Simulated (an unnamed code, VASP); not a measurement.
# One calculation of Cu16CO, two programs

```xyz
18
Lattice="5.1124 0.0000 0.0000 2.5562 4.4275 0.0000 0.0000 0.0000 24.2614" Properties=species:S:1:pos:R:3 pbc="T T T"
Cu    0.0000    0.0000    9.0000
Cu    2.5562    0.0000    9.0000
Cu    1.2781    2.2137    9.0000
Cu    3.8343    2.2137    9.0000
Cu    1.2781    0.7379   11.0871
Cu    3.8343    0.7379   11.0871
Cu    2.5562    2.9516   11.0871
Cu    5.1124    2.9516   11.0871
Cu    0.0000    1.4579   13.1685
Cu    2.5562    1.4758   13.1460
Cu    1.2936    3.6985   13.1685
Cu    3.8188    3.6985   13.1685
Cu    0.0000    0.0000   15.3587
Cu    2.5562    0.0033   15.1909
Cu    1.2810    2.2121   15.1909
Cu    3.8314    2.2121   15.1909
C     0.0000    0.0000   17.2097
O     0.0000    0.0000   18.3587
```

Alike in both runs: task single point; functional r2SCAN; k mesh 6 × 6 × 1; occupations gaussian, width 0.1 eV; no spin polarisation.

|  | VASP | unnamed code |
| --- | --- | --- |
| version | VASP 6.6.1 | unnamed code |
| potentials or method | VASP PAW PBE potentials, release 64 (Cu, C, O) | scalar-relativistic, plane waves, PAW |
| plane-wave cutoff (eV) | 520 | 500 |
| valence electrons in the cell | 186 | 314 |

```csv
,VASP,unnamed code,unnamed code less VASP
rms of the force components (eV/Å),0.086,0.202,+0.1154
```

VASP's potentials were made for PBE, not for r2SCAN. Atom by atom the forces differ by 0.174 eV/Å (rms over components). One of these differences is far larger than is usual between the two programs; its cause wasn't traced. VASP's potentials hold 186 valence electrons a cell and the unnamed code's 314, so a difference there can come from the potentials and not from the codes.

Noted on VASP's run: the standard files for N, O and F lose accuracy on very short bonds.

How long it took:

|  | VASP | unnamed code |
| --- | --- | --- |
| wall time | not given | 27 s |
| run on | 1 MPI rank | 8 threads |
| processor | Intel Xeon Platinum 8481C (Sapphire Rapids) | Arm Neoverse V1 |
| GPUs | 1 NVIDIA H100 GPU | none |
| launch command | `mpirun -np 1 vasp_std > vasp.out` | `dft run input.yaml --threads 8 --pin off --max-ram 12288MiB --backend cpu --events-out ev --progress --plain --runs-dir out` |

Each time is that of a single run on a host shared with other jobs, which can slow it. A run may also have computed things that aren't shown. The unnamed code was a development build. These times show the scale of the cost.
